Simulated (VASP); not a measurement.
# TaNbO (P-1) in VASP: single point with PBE

Aim: the single point of TaNbO with PBE.

Everything below comes from runs of VASP 6.6.1. Logs are shortened: lines on timing, memory, paths and dates and some standing lists are left out, and cuts for length are marked.

### Step 1. The cell of the first run

The typed cell holds 3 atoms: a = 2.775 Å, b = 3.412 Å, c = 4.348 Å, α = 90.20°, β = 90.01°, γ = 90.01°.

### Step 2. Single point, PBE

The input, INCAR:

```
PREC     = Accurate       # precision mode
ENCUT    = 700            # plane-wave cutoff, eV
EDIFF    = 1E-6           # SCF threshold, eV
ISMEAR   = 0              # smearing method
SIGMA    = 0.1            # smearing width, eV
LREAL    = F              # projectors in reciprocal space
LASPH    = T              # aspherical terms in the spheres
NELM     = 120            # most SCF steps
ALGO     = Normal         # electronic algorithm
ISIF     = 2              # what is computed and relaxed
LWAVE    = F              # write WAVECAR
LCHARG   = T              # write CHGCAR
GGA      = PE             # functional
LELF     = T              # ELF
LVHAR    = T            
NBANDS   = 23             # bands
GGA_COMPAT= F
```

The input, KPOINTS:

```
Automatic mesh
0
Gamma
  6 6 4
```

The input, POSCAR:

```
TaNbO
1.0
    2.7718701132      0.0088800349      0.1345713016
   -0.0185601500      3.4081344362      0.1503795386
   -0.2106123700     -0.2080807959      4.3383524357
Ta Nb O
1 1 1
Direct
    0.0000000000      0.0000000000      0.0000000000
    0.5000000000      0.5000000000      0.5000000000
    0.0000000000      0.0000000000      0.5000000000
```

Potentials or basis: VASP PAW PBE potentials, release 64 (Ta_sv_GW, Nb_sv, O).

The run is started by

```sh
$ cat potpaw_PBE.64/Ta_sv_GW/POTCAR potpaw_PBE.64/Nb_sv/POTCAR potpaw_PBE.64/O/POTCAR > POTCAR
$ mpirun -np 1 vasp_std > vasp.out
```

OUTCAR:

```text
PREC = Accurate
   ENCUT = 700
   EDIFF = 1E-6
   ISMEAR = 0
   LREAL = F
   LASPH = T
   NELM = 120
   ISIF = 2
   GGA = PE

 ion  position               nearest neighbor table
   1  0.000  0.000  0.000-   3 2.17   3 2.17   2 3.09   2 3.09   2 3.09   2 3.09   2 3.10   2 3.10
                             2 3.10   2 3.10
   2  0.500  0.500  0.500-   3 2.20   3 2.20   3 2.20   3 2.20   1 3.09   1 3.09   1 3.09   1 3.09
                             1 3.10   1 3.10   1 3.10   1 3.10
   3  0.000  0.000  0.500-   1 2.17   1 2.17   2 2.20   2 2.20   2 2.20   2 2.20

  LATTYP: Found a triclinic cell.
 ALAT       =     5.5173887014
 B/A-ratio  =     0.6183180391
 C/A-ratio  =     0.5029823335
 COS(alpha) =     0.0000998373
 COS(beta)  =     0.0001806063
 COS(gamma) =     0.6155097684

  Lattice vectors:

 A1 = (  -0.2291725200,   3.2000536403,   4.4887319743)
 A2 = (  -0.0185601500,   3.4081344362,   0.1503795386)
 A3 = (  -2.7718701132,  -0.0088800349,  -0.1345713016)

Analysis of symmetry for initial positions (statically):
=====================================================================
 Subroutine PRICEL returns:
 Original cell was already a primitive cell.

 Routine SETGRP: Setting up the symmetry group for a
 triclinic supercell.

 Subroutine GETGRP returns: Found  2 space group operations
 (whereof  2 operations were pure point group operations)
 out of a pool of  2 trial point group operations.

The static configuration has the point symmetry S_2 .

Analysis of symmetry for dynamics (positions and initial velocities):
=====================================================================
 Subroutine PRICEL returns:
 Original cell was already a primitive cell.

 Routine SETGRP: Setting up the symmetry group for a
 triclinic supercell.

 Subroutine GETGRP returns: Found  2 space group operations
 (whereof  2 operations were pure point group operations)
 out of a pool of  2 trial point group operations.

The dynamic configuration has the point symmetry S_2 .

 Subroutine INISYM returns: Found  2 space group operations
 (whereof  2 operations are pure point group operations),
 and found     1 'primitive' translations

----------------------------------------------------------------------------------------

                                     Primitive cell

  volume of cell :      41.1683

  direct lattice vectors                    reciprocal lattice vectors
     2.771870113  0.008880035  0.134571302     0.359912428  0.001186561  0.017529445
    -0.018560150  3.408134436  0.150379539    -0.001615963  0.292790681  0.013964697
    -0.210612370 -0.208080796  4.338352436    -0.011108105 -0.010185757  0.229474449

  length of vectors
     2.775149044  3.411500963  4.348443060     0.360341013  0.293127970  0.229968829

  position of ions in fractional coordinates (direct lattice)
     0.000000000  0.000000000  0.000000000
     0.500000000  0.500000000  0.500000000
     0.000000000  0.000000000  0.500000000

  ion indices of the primitive-cell ions
   primitive index   ion index
                 1           1
                 2           2
                 3           3

----------------------------------------------------------------------------------------

 KPOINTS: Automatic mesh

Automatic generation of k-mesh.
 Grid dimensions read from file:
 generate k-points for:    6    6    4

 Generating k-lattice:

  Cartesian coordinates                     Fractional coordinates (reciprocal lattice)
     0.059985405  0.000197760  0.002921574     0.166666667  0.000000000  0.000000000
    -0.000269327  0.048798447  0.002327449     0.000000000  0.166666667  0.000000000
    -0.002777026 -0.002546439  0.057368612    -0.000000000 -0.000000000  0.250000000

  Length of vectors
     0.060056835  0.048854662  0.057492207

  Shift w.r.t. Gamma in fractional coordinates (k-lattice)
     0.000000000  0.000000000  0.000000000

 Subroutine IBZKPT returns following result:
 ===========================================

 Found     76 irreducible k-points:

 Following reciprocal coordinates:
            Coordinates               Weight
  0.000000  0.000000  0.000000      1.000000
  0.166667  0.000000  0.000000      2.000000
  0.333333  0.000000  0.000000      2.000000
  0.500000  0.000000 -0.000000      1.000000
  0.000000  0.166667 -0.000000      2.000000
  0.166667  0.166667 -0.000000      2.000000
[... 16 lines left out ...]
  0.333333  0.000000  0.250000      2.000000
  0.500000 -0.000000  0.250000      2.000000
 [... further k-points ...]
   k-points           NKPTS =     76   k-points in BZ     NKDIM =     76   number of bands    NBANDS=     23
   number of dos      NEDOS =    301   number of ions     NIONS =      3
   total plane-waves  NPLWV =  28800
   dimension x,y,z NGX =    24 NGY =   30 NGZ =   40
   dimension x,y,z NGXF=    48 NGYF=   60 NGZF=   80
   ions per type =               1   1   1
   NGX,Y,Z   is equivalent  to a cutoff of  14.38, 14.62, 15.29 a.u.
   NGXF,Y,Z  is equivalent  to a cutoff of  28.75, 29.24, 30.58 a.u.
 SYSTEM =  unknown system
   PREC   = accura    normal or accurate (medium, high low for compatibility)
   ISTART =      0    job   : 0-new  1-cont  2-samecut
   ICHARG =      2    charge: 1-file 2-atom 10-const
   ISPIN  =      1    spin polarized calculation?
   LNONCOLLINEAR =      F non collinear calculations
   LSORBIT =      F    spin-orbit coupling
   LASPH  =      T    aspherical Exc in radial PAW
   ENCUT  =  700.0 eV  51.45 Ry    7.17 a.u.   5.99  7.36  9.38*2*pi/ulx,y,z
   NELM   =    120;   NELMIN=  2; NELMDL= -5     # of ELM steps
   EDIFF  = 0.1E-05   stopping-criterion for ELM
   LREAL  =      F    real-space projection
   EDIFFG = 0.1E-04   stopping-criterion for IOM
   NSW    =      0    number of steps for IOM
   IBRION =     -1    ionic relax: 0-MD 1-quasi-New 2-CG
   NFREE  =      0    steps in history (QN), initial steepest desc. (CG)
   ISIF   =      2    stress and relaxation
   ISYM   =      2    0-nonsym 1-usesym 2-fastsym
   POTIM  = 0.5000    time-step for ionic-motion
   TEBEG  =    0.0;   TEEND  =   0.0 temperature during run
   PSTRESS=    0.0 pullay stress
   NELECT =      32.0000    total number of electrons
   NUPDOWN=      -1.0000    fix difference up-down
   EMIN   =  10.00;   EMAX   =-10.00  energy-range for DOS
   EFERMI =   0.00;   METHOD = LEGACY
   ISMEAR =     0;   SIGMA  =   0.10  broadening in eV -4-tet -1-fermi 0-gaus
   EFERMI_NEDOS =   21; number of points for ismear=-14 and -15
   IALGO  =     38    algorithm
   IMIX   =      4    mixing-type and parameters
     AMIX     =   0.40;   BMIX     =  1.00
     AMIX_MAG =   1.60;   BMIX_MAG =  1.00
  volume/ion in A,a.u.               =      13.72        92.61
  Fermi-wavevector in a.u.,A,eV,Ry     =   1.505234  2.844479 30.827100  2.265728
  Thomas-Fermi vector in A             =   2.616109
   LORBIT       =      0    0 simple, 1 ext, 2 COOP (PROOUT), +10 PAW based schemes
   GGA     = PE    functional components
   LHFCALC =     F    Hartree Fock is set to
   AEXX    =    0.0000 exact exchange contribution
   IVDW    =     0    specifies the selected vdW correction
   LEPSILON=     F    determine dielectric tensor
   LRPA    =     F    only Hartree local field effects (RPA)
 non-spin polarized calculation
 Gauss-broadening in eV      SIGMA  =   0.10
  energy-cutoff  :      700.00
  volume of cell :       41.17
 maximum number of plane-waves:      1752
   NGX = 11   NGY = 15   NGZ = 19

 number of electron      32.0000000 magnetization

 Free energy of the ion-electron system (eV)
  ---------------------------------------------------
  ext. energy  EPLUGINS =         0.00000000
  ---------------------------------------------------
  free energy    TOTEN  =       -32.76496952 eV

  energy without entropy =      -32.75586843  energy(sigma->0) =      -32.76041897

 E-fermi :  11.7674     XC(G=0): -12.8926

 val. band max:       11.7647481306   @ k =   0.1667   0.1667   0.2500
 cond. band min:      11.7693905304   @ k =   0.3333   0.0000   0.0000
 fundamental gap:      0.0046423998
 Fermi energy:        11.7674131668

 k-point     1 :       0.0000    0.0000    0.0000
  band No.  band energies     occupation
      1     -56.6160      2.00000
      2     -43.7458      2.00000
      3     -23.4286      2.00000
      4     -22.9443      2.00000
      5     -22.3731      2.00000
      6     -19.9930      2.00000
[... 15 lines left out ...]
     22      16.2097      0.00000
     23      16.4027      0.00000

 k-point     2 :       0.1667    0.0000    0.0000
  band No.  band energies     occupation
      1     -56.5985      2.00000
      2     -43.7070      2.00000
      3     -23.3914      2.00000
      4     -22.9146      2.00000
      5     -22.6391      2.00000
      6     -19.9457      2.00000
[... 15 lines left out ...]
     22      15.2365      0.00000
     23      15.7675      0.00000

 k-point     3 :       0.3333    0.0000    0.0000
  band No.  band energies     occupation
      1     -56.5631      2.00000
      2     -43.6282      2.00000
      3     -23.3158      2.00000
      4     -23.1435      2.00000
      5     -22.8547      2.00000
      6     -20.3755      2.00000
[... 15 lines left out ...]
     22      15.7376      0.00000
     23      16.5141      0.00000

 k-point     4 :       0.5000    0.0000   -0.0000
  band No.  band energies     occupation
      1     -56.5453      2.00000
      2     -43.5883      2.00000
      3     -23.3833      2.00000
      4     -23.2775      2.00000
      5     -22.8244      2.00000
      6     -20.6997      2.00000
[... 15 lines left out ...]
     22      17.2853      0.00000
     23      18.9144      0.00000

 k-point     5 :       0.0000    0.1667   -0.0000
  band No.  band energies     occupation
      1     -56.6149      2.00000
      2     -43.7413      2.00000
      3     -23.4178      2.00000
      4     -22.9772      2.00000
      5     -22.3701      2.00000
      6     -20.1188      2.00000
[... 434 lines left out ...]
 k-point    22 :       0.1667    0.0000    0.2500
  band No.  band energies     occupation
      1     -56.5983      2.00000
      2     -43.7072      2.00000
      3     -23.4120      2.00000
      4     -22.9098      2.00000
      5     -22.6404      2.00000
      6     -19.9525      2.00000
[... 15 lines left out ...]
     22      15.7651      0.00000
     23      15.7923      0.00000

 k-point    23 :       0.3333    0.0000    0.2500
  band No.  band energies     occupation
      1     -56.5631      2.00000
      2     -43.6282      2.00000
      3     -23.3566      2.00000
      4     -23.1491      2.00000
      5     -22.8525      2.00000
      6     -20.3434      2.00000
[... 15 lines left out ...]
     22      16.5075      0.00000
     23      16.5562      0.00000

 k-point    24 :       0.5000   -0.0000    0.2500
  band No.  band energies     occupation
      1     -56.5453      2.00000
      2     -43.5881      2.00000
      3     -23.3909      2.00000
      4     -23.3305      2.00000
      5     -22.8235      2.00000
      6     -20.6544      2.00000
[... 15 lines left out ...]
     22      17.3435      0.00000
     23      17.5812      0.00000

 [... further k-points ...]
[... 5 lines left out ...]
  --------------------------------------------------------------------------------------
  -------------------------------------------------------------------------------------
  Total       -0.1159877     -0.0983039      0.0057152      0.0012790      0.0483745     -0.0029607
  in kB       -4.5139813     -3.8257655      0.2224233      0.0497765      1.8826279     -0.1152223
  external PRESSURE =      -2.7057745 kB  Pullay stress =       0.0000000 kB

 VOLUME and BASIS-vectors are now :
 -----------------------------------------------------------------------------
  energy-cutoff  :      700.00
  volume of cell :       41.17
      direct lattice vectors                 reciprocal lattice vectors
     2.771870113  0.008880035  0.134571302     0.359912428  0.001186561  0.017529445
    -0.018560150  3.408134436  0.150379539    -0.001615963  0.292790681  0.013964697
    -0.210612370 -0.208080796  4.338352436    -0.011108105 -0.010185757  0.229474449

 POSITION                                       TOTAL-FORCE (eV/Angst)
 -----------------------------------------------------------------------------------
      0.00000      0.00000      0.00000        -0.000000     -0.000000      0.000000
      1.27135      1.60447      2.31165        -0.000000      0.000000      0.000000
     -0.10531     -0.10404      2.16918         0.000000     -0.000000      0.000000
 -----------------------------------------------------------------------------------
    total drift:                                0.000000      0.000000     -0.000000

  FREE ENERGIE OF THE ION-ELECTRON SYSTEM (eV)
  ---------------------------------------------------
  free  energy   TOTEN  =       -32.7649695165 eV

  energy  without entropy=      -32.7558684326  energy(sigma->0) =      -32.76041897
```

It took 2.5 min on 1 thread of AMD EPYC 7R43 (Zen 3), shared host; peak memory 0.24 GiB.

What came out:

```yaml
Free_energy: -32.7650 eV
Pressure: -0.3 GPa
Band_gap_on_the_k_mesh: zero (bands 16 and 17 overlap by 2.16 eV)
```

Caveat: the k points lie up to 0.38 Å⁻¹ apart, too coarse for converged energies and pressures of a metal; spin-orbit coupling is left out, which moves the levels of the heavy elements.
